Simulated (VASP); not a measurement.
Na4AgS3, 8 atoms in the cell. The structure is hexagonal, space group P6/mmm (No. 191). Conventional cell: a = 5.087 Å, b = 5.087 Å, c = 9.823 Å, α = 90.00°, β = 90.00°, γ = 120.00°. Na (site symmetry -6m2) has 3 Na at 2.94 Å and 3 Ag at 2.94 Å and 6 S at 3.73 Å within 3.9 Å. Within 4.0 Å of Na (site symmetry -6m2) lie 3 Na at 2.94 Å and 9 S at 2.94 to 3.93 Å. Ag (site symmetry 6/mmm) has 2 S at 2.29 Å and 6 Na at 2.94 Å within 3.0 Å. Within 3.5 Å of S (site symmetry 6/mmm) lie 2 S at 2.62 Å and 6 Na at 2.94 Å. Within 3.0 Å of S (site symmetry 6mm) lie 1 Ag at 2.29 Å and 1 S at 2.62 Å. The cell was generated, and may not be a known phase.

```yaml
Program: VASP 6.6.1
Task: single point
Functional: PBE
Potentials_or_basis: VASP PAW PBE potentials, release 64 (Na_pv, Ag, S)
Cutoff: 500 eV
k_mesh: 3 × 3 × 2
Occupations: gaussian, width 0.15 eV
Spin: no spin polarisation
Dipole_correction: no
Further_INCAR_settings: ALGO = Normal; EDIFF = 1e-06; NBANDS = 38
```

Potentials or basis: VASP PAW PBE potentials, release 64 (Na_pv, Ag, S).

The run is started by

```bash
$ cat potpaw_PBE.64/Na_pv/POTCAR potpaw_PBE.64/Ag/POTCAR potpaw_PBE.64/S/POTCAR > POTCAR
$ mpirun -np 1 vasp_std > vasp.out
```

Hardware: 1 thread of Intel Xeon 8481C (shared host).

Estimate the wall time of this run.

It took 56 s on 1 thread of Intel Xeon 8481C (shared host), peak memory 0.34 GiB. Counts: scf iterations 15, k points 6.
